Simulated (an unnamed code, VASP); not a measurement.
# Two plane-wave programs on B5W2

```
CELL_PARAMETERS angstrom
0.00000 3.43302 3.43302
3.43302 0.00000 3.43302
3.43302 3.43302 0.00000
ATOMIC_POSITIONS crystal
B 0.50000 0.50000 0.50000
B 0.08574 0.08574 0.08574
B 0.08574 0.08574 0.74277
B 0.08574 0.74277 0.08574
B 0.74277 0.08574 0.08574
W 0.25000 0.25000 0.25000
W 0.75000 0.75000 0.75000
```

Alike in both runs: functional PBE; k mesh 4 × 4 × 4; occupations gaussian, width 0.1 eV; no spin polarisation.

The unnamed code relaxed the structure, and its values are those at the end. VASP's run is a single point on that final structure, the one shown.

|  | VASP | unnamed code |
| --- | --- | --- |
| version | VASP 6.6.1 | unnamed code |
| potentials or method | VASP PAW PBE potentials, release 64 (B, W_sv) | scalar-relativistic, plane waves, PAW |
| plane-wave cutoff (eV) | 520 | 420 |
| valence electrons in the cell | 43 | 43 |

```tsv
	VASP	unnamed code	unnamed code less VASP
gap on the k mesh at the Fermi level (eV)	none	none	-
pressure (GPa)	0.2	0.0	-0.14
rms of the force components (eV/Å)	0.026	0.026	+0.0003
```

A gap of «none» marks a metal or a gap that the smearing closes.

The k mesh is coarse, so the values compare programs but aren't converged. Neither program's run includes spin-orbit coupling.

Time and hardware:

|  | unnamed code | VASP |
| --- | --- | --- |
| wall time | 10 s | not given |
| run on | 1 thread | 1 core |
| processor | Arm Neoverse V2 | Intel Xeon Platinum 8259CL (Skylake/Cascade Lake) |
| launch command | `dft run input.yaml --threads 1 --pin off --max-ram 2560MiB --backend cpu --events-out ev --progress --plain --runs-dir out` | `mpirun -np 1 vasp_std > vasp.out` |

Each time is that of a single run on a shared host, so it is rough. The unnamed code's time covers its whole relaxation, of 5 steps. The unnamed code was a development build.
